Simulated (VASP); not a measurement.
O: electric field gradients with PBEsol

The system is O.

```
CELL_PARAMETERS angstrom
0.00000 1.56495 1.56495
1.56495 0.00000 1.56495
1.56495 1.56495 0.00000
ATOMIC_POSITIONS crystal
O 0.00000 0.00000 0.00000
```

| Quantity | Value |
| --- | --- |
| Program | VASP 6.6.1 |
| Task | electric field gradients |
| Functional | PBEsol |
| Potentials or basis | VASP PAW PBE potentials, release 64 (O) |
| Cutoff | 520 eV |
| k mesh | 16 × 16 × 16 |
| Occupations | fermi-dirac, width 0.03 eV |
| Spin | no spin polarisation |
| Dipole correction | no |
| Further INCAR settings | ALGO = Normal; EDIFF = 1e-08; NBANDS = 9 |

| Property | Result |
| --- | --- |
| Pressure | -4.5 GPa |
| Band gap on the k mesh | zero (bands 3 and 4 overlap by 3.64 eV) |
| Largest electric field gradient by atom | under 0.05 V/Å² on every atom |

Levels at points of the mesh, in eV from the Fermi level:
```
           k point  band 1  band 2  band 3  band 4  band 5  band 6
(0.00, 0.00, 0.00)  -21.52    1.98    1.98    1.98   18.75   34.85
(0.50, 0.00, 0.00)  -16.89   -7.15    1.14    1.14   21.81   25.25
(0.50, 0.50, 0.00)  -15.34   -6.01   -0.78   -0.78   16.87   21.74
```

It took 2.5 s on 1 thread of Intel(R) Xeon(R) 6975P-C (Granite Rapids), with other jobs on the host, peak memory 0.11 GiB.

Caveat: the cell stands under tension; the PAW data sets were made with another functional, which shifts forces and pressure a little.
